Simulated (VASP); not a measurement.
Runs of VASP 6.6.1 on Al2O3. The structure is that of space group P-6m2 (No. 187), or close to it. The cells are those of the table. 

| cell | gap on the mesh (eV) | pressure (GPa) | largest force (eV/Å) |
| --- | --- | --- | --- |
| a = 2.858, b = 2.858, c = 9.253 Å, angles 90.0, 90.0, 120.0°, 5 atoms | 4.98 | -2.9 | 0.19 |
| a = 2.805, b = 2.805, c = 9.081 Å, angles 90.0, 90.0, 120.0°, 5 atoms | 5.49 | 6.4 | 0.56 |
| a = 2.910, b = 2.910, c = 9.419 Å, angles 90.0, 90.0, 120.0°, 5 atoms | 4.52 | (b) | 0.78 |
| a = 2.884, b = 2.884, c = 9.337 Å, angles 90.0, 90.0, 120.0°, 5 atoms | (a) | -6.6 | 0.50 |
| a = 2.832, b = 2.832, c = 9.168 Å, angles 90.0, 90.0, 120.0°, 5 atoms | 5.23 | (c) | 0.18 |

Alike in all rows: task single point; level LDA; potentials or basis VASP PAW LDA potentials, release 64 (Al, O); no spin polarisation; k mesh 12 × 12 × 2; cutoff (eV) 600; smearing gaussian 0.01 eV.

**Question.** Fill in the values left out.

**Answer.** (a) 4.75; (b) -9.9; (c) 1.5.

Caveats: the cell stands under tension (at least some runs); the cell stands under pressure (at least some runs).

A k mesh can miss the band edges.

Run times: 5 timed runs behind this (LDA single point; inputs of 5 atoms) needed 21 to 93 s of wall time each (median 70 s), on one MPI rank of Intel Xeon (Emerald Rapids) or Intel Xeon 8481C. Launch command: `mpirun -np 1 vasp_std > vasp.out`. The hosts were shared with other jobs, which can slow a run.
